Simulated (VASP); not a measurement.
Write the native input for VASP 6.6.1 that does the following.

```
Task                   : single point
Functional             : LDA
Potentials or basis    : VASP PAW LDA potentials, release 64 (Zr_sv)
Cutoff                 : 500 eV
k mesh                 : 15 × 15 × 8
Occupations            : gaussian, width 0.1 eV
Spin                   : no spin polarisation
Dipole correction      : no
Further INCAR settings : ALGO = Normal; EDIFF = 1e-06; NBANDS = 19
```

The structure of Zr lies in POSCAR:

```
Zr
1.0
    3.1433764863      0.0000000000      0.0000000000
   -1.5716882432      2.7222438908      0.0000000000
    0.0000000000      0.0000000000      5.0918250854
Zr
2
Direct
    0.3333333333      0.6666666667      0.2500000000
    0.6666666667      0.3333333333      0.7500000000
```

These files were run (other wordings do the same):

INCAR

```
PREC = Accurate
ENCUT = 500
EDIFF = 1E-6
ISMEAR = 0
SIGMA = 0.1
LREAL = False
LASPH = True
NELM = 120
ALGO = Normal
ISIF = 2
LWAVE = False
LCHARG = False
NBANDS = 19
GGA_COMPAT = False
```

KPOINTS

```
Automatic mesh
0
Gamma
  15 15 8
```

Potentials or basis: VASP PAW LDA potentials, release 64 (Zr_sv).

The run is started by

```bash
$ cat potpaw_LDA.64/Zr_sv/POTCAR > POTCAR
$ mpirun -np 1 vasp_std > vasp.out
```

Results of the run:

```json
{
  "Pressure": "0.1 GPa",
  "Band gap on the k mesh": "zero (bands 12 and 13 overlap by 1.35 eV)"
}
```

Wall time 50 s on 1 thread of Intel Xeon 8481C (shared host), peak memory 0.2 GiB.
